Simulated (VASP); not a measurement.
# BiSb (R3m) in VASP: a series of runs

The runs below take BiSb through single point, with LDA.

Program: VASP 6.6.1. These are calculated values, not measurements. Logs are shortened: lines on timing, memory, paths and dates and some standing lists are left out, and cuts for length are marked.

## (1) The cell of the first run

The structure is trigonal, space group R3m (No. 160). The conventional cell has a = 4.400 Å, b = 4.400 Å, c = 11.253 Å, α = 90.00°, β = 90.00°, γ = 120.00°. Sb (site symmetry 3m) has 6 Bi at 2.86 to 3.52 Å within 3.8 Å. Bi (site symmetry 3m) has 6 Sb at 2.86 to 3.52 Å within 3.8 Å.

## (2) Single point, LDA

File INCAR:

```
SYSTEM = BiSb
ALGO = Normal
EDIFF = 1E-6
ENCUT = 500
GGA = CA
GGA_COMPAT = .False.
ISIF = 2
ISMEAR = 0
LASPH = .True.
LCHARG = .True.
LELF = .True.
LREAL = .False.
LVHAR = .True.
LWAVE = .False.
NBANDS = 17
NELM = 120
PREC = Accurate
SIGMA = 0.03
```

File KPOINTS:

```
k-points
0
Gamma
  9 9 9
  0 0 0
```

File POSCAR:

```
BiSb
1.0
    2.1998180935      1.2700655685      3.7508369970
   -2.1998180935      1.2700655685      3.7508369970
    0.0000000000     -2.5401311369      3.7508369970
Sb Bi
1 1
Direct
    0.7857432968      0.7857432968      0.7857432968
    0.2364726165      0.2364726165      0.2364726165
```

Potentials or basis: VASP PAW LDA potentials, release 64 (Sb, Bi_d).

Started as:

```bash
$ cat potpaw_LDA.64/Sb/POTCAR potpaw_LDA.64/Bi_d/POTCAR > POTCAR
$ mpirun -np 1 vasp_std > vasp.out
```

OUTCAR:

```text
SYSTEM = BiSb
   EDIFF = 1E-6
   ENCUT = 500
   GGA = CA
   ISIF = 2
   ISMEAR = 0
   LASPH = .True.
   LREAL = .False.
   NELM = 120
   PREC = Accurate

 ion  position               nearest neighbor table
   1  0.786  0.786  0.786-   2 2.86   2 2.86   2 2.86   2 3.52   2 3.52   2 3.52
   2  0.236  0.236  0.236-   1 2.86   1 2.86   1 2.86   1 3.52   1 3.52   1 3.52

  LATTYP: Found a trigonal (rhomboedric) cell.
 ALAT       =     4.5300159349
 COS(alpha) =     0.5283671184

  Lattice vectors:

 A1 = (   2.1998180935,   1.2700655685,   3.7508369970)
 A2 = (  -2.1998180935,   1.2700655685,   3.7508369970)
 A3 = (   0.0000000000,  -2.5401311369,   3.7508369970)

Analysis of symmetry for initial positions (statically):
=====================================================================
 Subroutine PRICEL returns:
 Original cell was already a primitive cell.

 Routine SETGRP: Setting up the symmetry group for a
 trigonal (rhombohedral) supercell.

 Subroutine GETGRP returns: Found  6 space group operations
 (whereof  6 operations were pure point group operations)
 out of a pool of 12 trial point group operations.

The static configuration has the point symmetry C_3v.

Analysis of symmetry for dynamics (positions and initial velocities):
=====================================================================
 Subroutine PRICEL returns:
 Original cell was already a primitive cell.

 Routine SETGRP: Setting up the symmetry group for a
 trigonal (rhombohedral) supercell.

 Subroutine GETGRP returns: Found  6 space group operations
 (whereof  6 operations were pure point group operations)
 out of a pool of 12 trial point group operations.

The dynamic configuration has the point symmetry C_3v.

 Subroutine INISYM returns: Found  6 space group operations
 (whereof  6 operations are pure point group operations),
 and found     1 'primitive' translations

----------------------------------------------------------------------------------------

                                     Primitive cell

  volume of cell :      62.8771

  direct lattice vectors                    reciprocal lattice vectors
     2.199818093  1.270065568  3.750836997     0.227291521  0.131226821  0.088869053
    -2.199818093  1.270065568  3.750836997    -0.227291521  0.131226821  0.088869053
     0.000000000 -2.540131137  3.750836997     0.000000000 -0.262453641  0.088869053

  length of vectors
     4.530015935  4.530015935  4.530015935     0.277091361  0.277091361  0.277091361

  position of ions in fractional coordinates (direct lattice)
     0.785743297  0.785743297  0.785743297
     0.236472617  0.236472617  0.236472617

  ion indices of the primitive-cell ions
   primitive index   ion index
                 1           1
                 2           2

----------------------------------------------------------------------------------------

 KPOINTS: k-points

Automatic generation of k-mesh.
 Grid dimensions read from file:
 generate k-points for:    9    9    9

 Generating k-lattice:

  Cartesian coordinates                     Fractional coordinates (reciprocal lattice)
     0.025254613  0.014580758  0.009874339     0.111111111  0.000000000  0.000000000
    -0.025254613  0.014580758  0.009874339     0.000000000  0.111111111  0.000000000
     0.000000000 -0.029161516  0.009874339     0.000000000  0.000000000  0.111111111

  Length of vectors
     0.030787929  0.030787929  0.030787929

  Shift w.r.t. Gamma in fractional coordinates (k-lattice)
     0.000000000  0.000000000  0.000000000

 Subroutine IBZKPT returns following result:
 ===========================================

 Found     85 irreducible k-points:

 Following reciprocal coordinates:
            Coordinates               Weight
  0.000000  0.000000  0.000000      1.000000
  0.111111  0.000000  0.000000      6.000000
  0.222222  0.000000 -0.000000      6.000000
  0.333333 -0.000000  0.000000      6.000000
  0.444444  0.000000 -0.000000      6.000000
  0.111111  0.111111  0.000000      6.000000
[... 16 lines left out ...]
 -0.333333  0.333333  0.000000      6.000000
  0.444444  0.444444 -0.000000      6.000000
 [... further k-points ...]
   k-points           NKPTS =     85   k-points in BZ     NKDIM =     85   number of bands    NBANDS=     17
   number of dos      NEDOS =    301   number of ions     NIONS =      2
   total plane-waves  NPLWV =  46656
   dimension x,y,z NGX =    36 NGY =   36 NGZ =   36
   dimension x,y,z NGXF=    72 NGYF=   72 NGZF=   72
   ions per type =               1   1
   NGX,Y,Z   is equivalent  to a cutoff of  13.21, 13.21, 13.21 a.u.
   NGXF,Y,Z  is equivalent  to a cutoff of  26.42, 26.42, 26.42 a.u.
 SYSTEM =  BiSb
   PREC   = accura    normal or accurate (medium, high low for compatibility)
   ISTART =      0    job   : 0-new  1-cont  2-samecut
   ICHARG =      2    charge: 1-file 2-atom 10-const
   ISPIN  =      1    spin polarized calculation?
   LNONCOLLINEAR =      F non collinear calculations
   LSORBIT =      F    spin-orbit coupling
   LASPH  =      T    aspherical Exc in radial PAW
   ENCUT  =  500.0 eV  36.75 Ry    6.06 a.u.   8.26  8.26  8.26*2*pi/ulx,y,z
   NELM   =    120;   NELMIN=  2; NELMDL= -5     # of ELM steps
   EDIFF  = 0.1E-05   stopping-criterion for ELM
   LREAL  =      F    real-space projection
   EDIFFG = 0.1E-04   stopping-criterion for IOM
   NSW    =      0    number of steps for IOM
   IBRION =     -1    ionic relax: 0-MD 1-quasi-New 2-CG
   NFREE  =      0    steps in history (QN), initial steepest desc. (CG)
   ISIF   =      2    stress and relaxation
   ISYM   =      2    0-nonsym 1-usesym 2-fastsym
   POTIM  = 0.5000    time-step for ionic-motion
   TEBEG  =    0.0;   TEEND  =   0.0 temperature during run
   PSTRESS=    0.0 pullay stress
   NELECT =      20.0000    total number of electrons
   NUPDOWN=      -1.0000    fix difference up-down
   EMIN   =  10.00;   EMAX   =-10.00  energy-range for DOS
   EFERMI =   0.00;   METHOD = LEGACY
   ISMEAR =     0;   SIGMA  =   0.03  broadening in eV -4-tet -1-fermi 0-gaus
   EFERMI_NEDOS =   21; number of points for ismear=-14 and -15
   IALGO  =     38    algorithm
   IMIX   =      4    mixing-type and parameters
     AMIX     =   0.40;   BMIX     =  1.00
     AMIX_MAG =   1.60;   BMIX_MAG =  1.00
  volume/ion in A,a.u.               =      31.44       212.16
  Fermi-wavevector in a.u.,A,eV,Ry     =   1.117517  2.111800 16.991550  1.248844
  Thomas-Fermi vector in A             =   2.254140
   LORBIT       =      0    0 simple, 1 ext, 2 COOP (PROOUT), +10 PAW based schemes
   GGA     = CA    functional components
   LHFCALC =     F    Hartree Fock is set to
   AEXX    =    0.0000 exact exchange contribution
   IVDW    =     0    specifies the selected vdW correction
   LEPSILON=     F    determine dielectric tensor
   LRPA    =     F    only Hartree local field effects (RPA)
 non-spin polarized calculation
 Gauss-broadening in eV      SIGMA  =   0.03
  energy-cutoff  :      500.00
  volume of cell :       62.88
 maximum number of plane-waves:      1611
 NGX is ok and might be reduce to    36

 number of electron      19.9999996 magnetization

 Free energy of the ion-electron system (eV)
  ---------------------------------------------------
  ext. energy  EPLUGINS =         0.00000000
  ---------------------------------------------------
  free energy    TOTEN  =        -9.23108896 eV

  energy without entropy =       -9.23108896  energy(sigma->0) =       -9.23108896

 E-fermi :   6.9883     XC(G=0):  -9.9107

 val. band max:        6.8353710738   @ k =   0.2222   0.2222   0.1111
 cond. band min:       7.1195914129   @ k =   0.4444   0.0000  -0.0000
 fundamental gap:      0.2842203390
 Fermi energy:         6.9882555682

 k-point     1 :       0.0000    0.0000    0.0000
  band No.  band energies     occupation
      1     -15.9465      2.00000
      2     -15.9465      2.00000
      3     -15.9083      2.00000
      4     -15.9083      2.00000
      5     -15.9032      2.00000
      6      -6.3947      2.00000
[... 9 lines left out ...]
     16      13.1344      0.00000
     17      13.3953      0.00000

 k-point     2 :       0.1111    0.0000    0.0000
  band No.  band energies     occupation
      1     -15.9479      2.00000
      2     -15.9456      2.00000
      3     -15.9084      2.00000
      4     -15.9084      2.00000
      5     -15.9018      2.00000
      6      -6.2681      2.00000
[... 9 lines left out ...]
     16      12.8144      0.00000
     17      14.3096      0.00000

 k-point     3 :       0.2222    0.0000   -0.0000
  band No.  band energies     occupation
      1     -15.9514      2.00000
      2     -15.9436      2.00000
      3     -15.9084      2.00000
      4     -15.9082      2.00000
      5     -15.8983      2.00000
      6      -5.8962      2.00000
[... 9 lines left out ...]
     16      12.9818      0.00000
     17      16.0733      0.00000

 k-point     4 :       0.3333   -0.0000    0.0000
  band No.  band energies     occupation
      1     -15.9553      2.00000
      2     -15.9419      2.00000
      3     -15.9084      2.00000
      4     -15.9073      2.00000
      5     -15.8943      2.00000
      6      -5.3154      2.00000
[... 9 lines left out ...]
     16      13.9905      0.00000
     17      17.7536      0.00000
[... 343 lines left out ...]
      1     -15.9616      2.00000
      2     -15.9396      2.00000
      3     -15.9118      2.00000
      4     -15.9011      2.00000
      5     -15.8893      2.00000
      6      -4.2801      2.00000
[... 9 lines left out ...]
     16      16.0910      0.00000
     17      17.7842      0.00000

 k-point    23 :      -0.3333    0.3333    0.0000
  band No.  band energies     occupation
      1     -15.9588      2.00000
      2     -15.9416      2.00000
      3     -15.9094      2.00000
      4     -15.9038      2.00000
      5     -15.8900      2.00000
      6      -4.1578      2.00000
[... 9 lines left out ...]
     16      15.4377      0.00000
     17      17.0551      0.00000

 k-point    24 :       0.4444    0.4444   -0.0000
  band No.  band energies     occupation
      1     -15.9663      2.00000
      2     -15.9357      2.00000
      3     -15.9147      2.00000
      4     -15.8981      2.00000
      5     -15.8884      2.00000
      6      -4.5063      2.00000
[... 9 lines left out ...]
     16      16.2353      0.00000
     17      17.6026      0.00000

 [... further k-points ...]

------------------------ aborting loop because EDIFF is reached ----------------------------------------

  FORCE on cell =-STRESS in cart. coord.  units (eV):
  Direction    XX          YY          ZZ          XY          YZ          ZX
  --------------------------------------------------------------------------------------
  -------------------------------------------------------------------------------------
  Total        1.4699677      1.4699677      1.3240130      0.0000000      0.0000000      0.0000000
  in kB       37.4563996     37.4563996     33.7373121      0.0000000      0.0000000      0.0000000
  external PRESSURE =      36.2167037 kB  Pullay stress =       0.0000000 kB

 VOLUME and BASIS-vectors are now :
 -----------------------------------------------------------------------------
  energy-cutoff  :      500.00
  volume of cell :       62.88
      direct lattice vectors                 reciprocal lattice vectors
     2.199818093  1.270065568  3.750836997     0.227291521  0.131226821  0.088869053
    -2.199818093  1.270065568  3.750836997    -0.227291521  0.131226821  0.088869053
     0.000000000 -2.540131137  3.750836997     0.000000000 -0.262453641  0.088869053

 POSITION                                       TOTAL-FORCE (eV/Angst)
 -----------------------------------------------------------------------------------
      0.00000      0.00000      8.84159         0.000000     -0.000000     -1.359399
      0.00000      0.00000      2.66091         0.000000      0.000000      1.359399
 -----------------------------------------------------------------------------------
    total drift:                                0.000000     -0.000000      0.000573

  FREE ENERGIE OF THE ION-ELECTRON SYSTEM (eV)
  ---------------------------------------------------
  free  energy   TOTEN  =        -9.2310889575 eV

  energy  without entropy=       -9.2310889575  energy(sigma->0) =       -9.23108896
```

Run time: 64 s. Hardware: 1 thread of Intel Xeon 8481C, shared host; peak memory 0.23 GiB.

Results:

```yaml
Free_energy: -9.2311 eV
Pressure: 3.6 GPa
Largest_force: 1.359 eV/Å
Band_gap_on_the_k_mesh: 0.28 eV (least direct gap 0.60 eV)
```

Forces in eV/Å, atoms in the order of the input:
```
Sb   0.000  0.000 -1.359
Bi   0.000  0.000  1.359
```

Caveat: the cell differs from its parent crystal (atoms shifted along a free coordinate, c/a of the conventional cell at fixed volume 2.5576); the cell stands under pressure; spin-orbit coupling is left out, which moves the levels of the heavy elements; forces of over 1 eV/Å act on the atoms, so gaps and moduli don't describe the material at rest. A k mesh can miss the band edges.

## (3) Single point, LDA (31.44 Å³/atom, c/a of the conventional cell at fixed volume 2.4894)

File INCAR:

```
PREC = Accurate
ENCUT = 500
EDIFF = 1E-6
ISMEAR = 0
SIGMA = 0.03
LREAL = F
LASPH = T
NELM = 120
ALGO = Normal
ISIF = 2
LWAVE = F
LCHARG = T
LELF = T
LVHAR = T
NBANDS = 17
GGA_COMPAT = F
```

File KPOINTS:

```
Automatic mesh
0
Gamma
  9 9 9
```

File POSCAR:

```
BiSb
1.0
    2.2197263364      1.2815595979      3.6838578279
   -2.2197263364      1.2815595979      3.6838578279
    0.0000000000     -2.5631191957      3.6838578279
Sb Bi
1 1
Direct
    0.7635260335      0.7635260335      0.7635260335
    0.2364726165      0.2364726165      0.2364726165
```

Potentials or basis: VASP PAW LDA potentials, release 64 (Sb, Bi_d).

Started as:

```bash
$ cat potpaw_LDA.64/Sb/POTCAR potpaw_LDA.64/Bi_d/POTCAR > POTCAR
$ mpirun -np 1 vasp_std > vasp.out
```

It took 37 s on 1 thread of Intel Xeon 8481C, shared host; peak memory 0.23 GiB.

The run converged. Its results:

* Free energy: -9.3897 eV
* Pressure: 0.0 GPa
* Largest force: 0.052 eV/Å
* Band gap on the k mesh: 0.21 eV (least direct gap 0.60 eV)

Forces on the atoms (eV/Å):
```
Sb   0.000  0.000 -0.052
Bi   0.000  0.000  0.052
```

Stress tensor (GPa, compression positive):
```
-0.36  0.00  0.00
 0.00 -0.36  0.00
 0.00  0.00  0.69
```

Levels at points of the mesh, in eV from the valence-band top:
| k point | band 8 | band 9 | band 10 | band 11 | band 12 | band 13 |
| --- | --- | --- | --- | --- | --- | --- |
| (0.00, 0.00, 0.00) | -1.51 | -1.51 | -1.41 | 2.74 | 3.16 | 3.16 |

Caveat: the cell differs from its parent crystal (c/a of the conventional cell at fixed volume 2.4894); spin-orbit coupling is left out, which moves the levels of the heavy elements. A k mesh can miss the band edges.

## (4) Single point, LDA

File INCAR:

```
SYSTEM = BiSb
  PREC = Accurate
  ENCUT = 500
  EDIFF = 1E-6
  ISMEAR = 0
  SIGMA = 0.03
  LREAL = .FALSE.
  LASPH = .TRUE.
  NELM = 120
  ALGO = Normal
  ISIF = 2
  LWAVE = .FALSE.
  LCHARG = .FALSE.
  NBANDS = 17
  GGA_COMPAT = .FALSE.
```

File KPOINTS:

```
regular mesh
0
G
  9 9 9
  0 0 0
```

File POSCAR:

```
BiSb
1.0
    2.1441045393      1.2378993330      3.9482970390
   -2.1441045393      1.2378993330      3.9482970390
    0.0000000000     -2.4757986659      3.9482970390
Sb Bi
1 1
Direct
    0.7561232414      0.7561232414      0.7561232414
    0.2364726165      0.2364726165      0.2364726165
```

Started as:

```bash
$ cat potpaw_LDA.64/Sb/POTCAR potpaw_LDA.64/Bi_d/POTCAR > POTCAR
$ mpirun -np 1 vasp_std > vasp.out
```

It took 41 s on 1 thread of Intel Xeon 8481C, shared host; peak memory 0.23 GiB.

It converged, with:

```
Free energy            : -9.3415 eV
Pressure               : -0.7 GPa
Largest force          : 0.322 eV/Å
Band gap on the k mesh : zero (bands 10 and 11 overlap by 0.28 eV)
```

Forces on the atoms (eV/Å):
```
Sb   0.000  0.000  0.322
Bi   0.000  0.000 -0.322
```

Stress tensor (GPa, compression positive):
```
 0.33  0.00  0.00
 0.00  0.33  0.00
 0.00  0.00 -2.74
```

Levels at points of the mesh, in eV from the Fermi level:
```tsv
k point	band 6	band 7	band 8	band 9	band 10	band 11	band 12	band 13	band 14	band 15
(0.00, 0.00, 0.00)	-13.05	-6.00	-2.31	-1.08	-1.08	3.04	3.08	3.08	4.99	5.73
```

Caveat: the cell differs from its parent crystal (atoms shifted along a free coordinate, c/a of the conventional cell at fixed volume 2.7622); spin-orbit coupling is left out, which moves the levels of the heavy elements.

(Continued in part 2 of 2.)

The gap in the log of VASP goes by the Fermi energy; the results here count the filled bands.